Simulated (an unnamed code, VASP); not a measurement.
## One calculation of Zr, two programs

```
CELL_PARAMETERS angstrom
3.14397 0.00000 0.00000
-1.57198 2.72275 0.00000
0.00000 0.00000 5.08946
ATOMIC_POSITIONS crystal
Zr 0.33333 0.66667 0.25000
Zr 0.66667 0.33333 0.75000
```

Alike in both runs: task single point; functional LDA; k mesh 3 × 3 × 2; occupations fermi-dirac, width 0.1 eV; no spin polarisation.

|  | VASP | unnamed code |
| --- | --- | --- |
| version | VASP 6.6.1 | unnamed code |
| potentials or method | VASP PAW LDA potentials, release 64 (Zr_sv), cutoff 520 eV | plane waves (420 eV) with PAW, scalar-relativistic |
| valence electrons in the cell | 24 | 24 |

The unnamed code gave:

```
pressure (GPa)                                                : -1.4
traceless stress, the component that is largest in VASP (GPa) : 3.16
```

Which values does VASP return?

Pressure (GPa): -1.3; traceless stress, the component that is largest in VASP (GPa): 3.24.

LDA's correlation is that of Perdew and Zunger in VASP and of Perdew and Wang (1992) in the unnamed code.

The k mesh is coarse, so the values compare programs but aren't converged.

Time and hardware:

- unnamed code: 0.35 s of wall time on 2 threads of an Arm Neoverse V2, started by `dft run input.yaml --threads 2 --pin off --max-ram 5120MiB --backend cpu --events-out ev --progress --plain --runs-dir out`.

Each run was timed once on a shared host, so it is rough. A time includes anything else that the run computed. The unnamed code was a development build. These times show the scale of the cost.
